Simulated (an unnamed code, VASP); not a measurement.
TiO2: VASP beside the unnamed code

```
Ti O
1.0
     2.70603   -2.70666    0.00000
     2.70603    2.70666    0.00000
    -2.63353    0.00000    4.79664
Ti O
2 4
Direct
  0.13411 0.86589 0.25000
  0.86589 0.13411 0.75000
  0.33122 0.08876 0.66715
  0.66878 0.91124 0.33285
  0.91124 0.66878 0.83285
  0.08876 0.33122 0.16715
```

Alike in both runs: task single point; functional r2SCAN; k mesh 6 × 6 × 6; occupations gaussian, width 0.02 eV; no spin polarisation.

|  | VASP | unnamed code |
| --- | --- | --- |
| version | VASP 6.6.1 | unnamed code |
| potentials or method | VASP PAW PBE potentials, release 64 (Ti_sv, O) | scalar-relativistic, plane waves, PAW |
| plane-wave cutoff (eV) | 520 | 500 |
| valence electrons in the cell | 48 | 48 |

|  | VASP | unnamed code | unnamed code less VASP |
| --- | --- | --- | --- |
| gap on the k mesh at the Fermi level (eV) | 2.46 | 2.44 | -0.021 |
| least direct gap on the mesh (eV) | 2.82 | 2.79 | -0.029 |
| pressure (GPa) | -5.2 | -6.4 | -1.12 |
| traceless stress, the component that is largest in VASP (GPa) | -0.23 | -0.32 | -0.092 |
| rms of the force components (eV/Å) | 0.099 | 0.110 | +0.0109 |

VASP's potentials were made for PBE, not for r2SCAN. Atom by atom the forces differ by 0.021 eV/Å (rms over components).

Time and hardware:

|  | VASP | unnamed code |
| --- | --- | --- |
| wall time | not given | 8.5 s |
| run on | 1 core | 1 thread |
| processor | Intel Xeon 8259CL | Intel Xeon 6975P-C (Granite Rapids) |
| launch command | `mpirun -np 1 vasp_std > vasp.out` | `dft run input.yaml --threads 1 --pin off --max-ram 2560MiB --backend cpu --events-out ev --progress --plain --runs-dir out` |

Each run was timed once on a host shared with other jobs, which can slow it. A run may also have computed things that aren't shown. The unnamed code was a development build.
